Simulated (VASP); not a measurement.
Write the native input for VASP 6.6.1 that does the following.

```
Task                   : single point
Functional             : LDA
Potentials or basis    : VASP PAW LDA potentials, release 64 (Fe)
Cutoff                 : 520 eV
k mesh                 : 17 × 17 × 17
Occupations            : fermi-dirac, width 0.136057 eV
Spin                   : no spin polarisation
Dipole correction      : no
Further INCAR settings : ALGO = Normal; EDIFF = 1e-06; NBANDS = 10
```

The structure of Fe lies in POSCAR:

```
Fe
1.0
    0.0000000000      1.6873923114      1.6873923114
    1.6873923114      0.0000000000      1.6873923114
    1.6873923114      1.6873923114      0.0000000000
Fe
1
Direct
    0.0000000000      0.0000000000      0.0000000000
```

These files were run (other wordings do the same):

INCAR

```
PREC = Accurate
ENCUT = 520
EDIFF = 1E-6
ISMEAR = -1
SIGMA = 0.13605693000000002
LREAL = F
LASPH = T
NELM = 100
ALGO = Normal
ISIF = 2
LWAVE = F
LCHARG = F
GGA = CA
NBANDS = 10
```

KPOINTS

```
Automatic mesh
0
Gamma
  17 17 17
```

Potentials or basis: VASP PAW LDA potentials, release 64 (Fe).

Launch:

```console
$ cat potpaw_LDA.64/Fe/POTCAR > POTCAR
$ mpirun -np 1 vasp_std > vasp.out
```

Results of the run:

```
Pressure               : 0.5 GPa
Band gap on the k mesh : zero (band 4 reaches 8.77 eV, above the bottom of band 5 at 6.57 eV)
```

Caveat: the run has no spin polarisation.

Wall time 25 s on 1 thread of AMD EPYC 7R13 (shared host), peak memory 0.1 GiB.
